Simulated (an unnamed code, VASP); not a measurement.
# One calculation of As, two programs

Contents of INCAR:

```
PREC = Accurate ; ENCUT = 520
EDIFF = 1E-6 ; ISMEAR = -1
SIGMA = 0.1 ; LREAL = F
LASPH = T ; NELM = 60
ALGO = Normal ; ISIF = 2
LWAVE = F ; LCHARG = F
GGA = CA ; NBANDS = 8
```

The input KPOINTS:

```
regular mesh
0
Gamma
  13 13 13
```

The input POSCAR:

```
As
1.0
    2.7102862617      0.0000000000      0.0000000000
    0.0000000000      2.7102862617      0.0000000000
    0.0000000000      0.0000000000      2.7102862617
As
1
Direct
    0.0000000000      0.0000000000      0.0000000000
```

Input for the unnamed code:

```yaml
crystal:
  lattice:
    - [2.7102862617, 0.0, 0.0]
    - [0.0, 2.7102862617, 0.0]
    - [0.0, 0.0, 2.7102862617]
  atoms:
    - { symbol: As, position: [0.0, 0.0, 0.0] }
hamiltonian:
  xc: lda
  pseudopotentials:
    kind: paw
    paw:
      As: "pseudopotentials/As.paw"
basis:
  ecutwfc: 420
  fft_grid_basis: typed
kpoints:
  mp_grid: { grid: [13, 13, 13], shift: [0, 0, 0] }
magnetization:
  spin_polarized: false
scf:
  occupations: { method: fermi_dirac, width: 0.1 }
  lower_state_search: "off"
output:
  stress: true
  write_density: true
  write_potential: true
  elf: true
  volumetric_format: npy
```

Alike in both runs: task single point; functional LDA; k mesh 13 × 13 × 13; occupations fermi-dirac, width 0.1 eV; no spin polarisation.

|  | VASP | unnamed code |
| --- | --- | --- |
| version | VASP 6.6.1 | unnamed code |
| potentials or method | VASP PAW LDA potentials, release 64 (As), cutoff 520 eV | plane waves (420 eV) with PAW, scalar-relativistic |
| valence electrons in the cell | 5 | 15 |

The unnamed code gave:

```
pressure (GPa) : -3.5
```

Problem. Estimate VASP's values.

Solution. Pressure (GPa): -3.2.

LDA's correlation is that of Perdew and Zunger in VASP and of Perdew and Wang (1992) in the unnamed code. VASP's potentials hold 5 valence electrons a cell and the unnamed code's 15, so a difference there can come from the potentials and not from the codes.
